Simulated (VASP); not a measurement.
# Si3N: single point with PBE+D3(BJ)

System: Si3N, a slab with vacuum.

```
Si N
1.0
     3.83334    0.00000    0.00000
     0.00000    5.42117    0.00000
     0.00000    0.00000   22.48776
Si N
6 2
Cartesian
  1.9167 0.0000 4.0000
  0.0000 1.3553 4.0000
  0.0000 2.7316 5.8663
  1.9167 4.0448 5.8663
  1.9167 0.0466 7.6878
  0.0000 1.3087 7.6878
  1.9167 1.8537 10.7878
  1.9167 1.8537 11.8878
```

| Item | Value |
| --- | --- |
| Program | VASP 6.6.1 |
| Task | single point |
| Functional | PBE |
| Dispersion | D3(BJ) |
| Potentials or basis | VASP PAW PBE potentials, release 64 (Si, N_h) |
| Cutoff | 1000 eV |
| k mesh | 7 × 5 × 1 |
| Occupations | gaussian, width 0.05 eV |
| Spin | no spin polarisation |

* Largest force: 0.558 eV/Å
* Band gap on the k mesh: zero (bands 17 and 18 overlap by 0.28 eV)
* Dispersion energy per atom: -0.205 eV

Forces on the atoms (eV/Å):
```
Si   0.000  0.553 -0.058
Si   0.000 -0.557 -0.039
Si   0.000 -0.073 -0.013
Si   0.000  0.098  0.007
Si   0.000 -0.024  0.043
Si   0.000 -0.030  0.011
N    0.000  0.041 -0.438
N    0.000 -0.008  0.489
```

Levels at points of the mesh, in eV from the Fermi level:
```csv
k point,band 14,band 15,band 16,band 17,band 18,band 19,band 20,band 21
"(0.00, 0.00, 0.00)",-1.22,-0.68,-0.41,-0.31,0.26,1.19,2.08,2.50
```

Run time: 24 min on 1 thread of AMD EPYC 7R43 64-Core Processor (Zen 3), on a shared host, peak memory 1.1 GiB.
